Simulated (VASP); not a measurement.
Wanted: the native input for a VASP 6.6.1 run.

| Item | Value |
| --- | --- |
| Task | single point |
| Functional | r2SCAN |
| Potentials or basis | VASP PAW PBE potentials, release 64 (Se, Pt) |
| Cutoff | 440 eV |
| k mesh | 12 × 12 × 1 |
| Occupations | gaussian, width 0.03 eV |
| Spin | no spin polarisation |
| Dipole correction | yes |
| Further INCAR settings | ALGO = Normal; EDIFF = 1e-06; NBANDS = 18 |

System: PtSe2, a sheet with vacuum.

```
Se Pt
1.0
     3.70692    0.00000    0.00000
    -1.85346    3.21029    0.00000
     0.00000    0.00000   18.64910
Se Pt
2 1
Direct
  0.33333 0.66667 0.42898
  0.66667 0.33333 0.57102
  0.00000 0.00000 0.50000
```

One way to write it, as run:

POSCAR

```
PtSe2
1.0
    3.7069206281      0.0000000000      0.0000000000
   -1.8534603140      3.2102874337      0.0000000000
    0.0000000000      0.0000000000     18.6490970584
Se Pt
2 1
Direct
    0.3333333333      0.6666666667      0.4289751925
    0.6666666667      0.3333333333      0.5710248075
    0.0000000000      0.0000000000      0.5000000000
```

INCAR.step1

```
PREC = Accurate
ENCUT = 440
ISMEAR = 0
SIGMA = 0.03
LREAL = F
LASPH = T
NELM = 120
LDIPOL = T
IDIPOL = 3
DIPOL = 0.5 0.5 0.500
NBANDS = 18
GGA = PE
ALGO = Normal
EDIFF = 1E-5
LWAVE = T
LCHARG = F
GGA_COMPAT = F
NELMDL = -8
```

INCAR.step2

```
PREC = Accurate
ENCUT = 440
EDIFF = 1E-6
ISMEAR = 0
SIGMA = 0.03
LREAL = F
LASPH = T
NELM = 120
ALGO = Normal
ISIF = 2
LWAVE = F
LCHARG = F
LDIPOL = T
IDIPOL = 3
DIPOL = 0.5 0.5 0.500
METAGGA = R2SCAN
LMIXTAU = T
NBANDS = 18
ISTART = 1
GGA_COMPAT = F
```

KPOINTS

```
Automatic mesh
0
Gamma
  12 12 1
```

Potentials or basis: VASP PAW PBE potentials, release 64 (Se, Pt).

The run is started by

```bash
$ cat potpaw_PBE.64/Se/POTCAR potpaw_PBE.64/Pt/POTCAR > POTCAR
$ cp INCAR.step1 INCAR
$ mpirun -np 1 vasp_std > vasp.out
$ cp INCAR.step2 INCAR
$ mpirun -np 1 vasp_std > vasp.out
```

Results of the run:

```
Largest force          : 0.096 eV/Å
Band gap on the k mesh : 1.59 eV (least direct gap 1.87 eV)
```

Caveat: the PAW data sets were made with another functional, which shifts forces and pressure a little; spin-orbit coupling is left out, which moves the levels of the heavy elements.

Run time: 6.8 min on 1 thread of Intel Xeon 8481C, with other jobs on the host, peak memory 0.37 GiB.
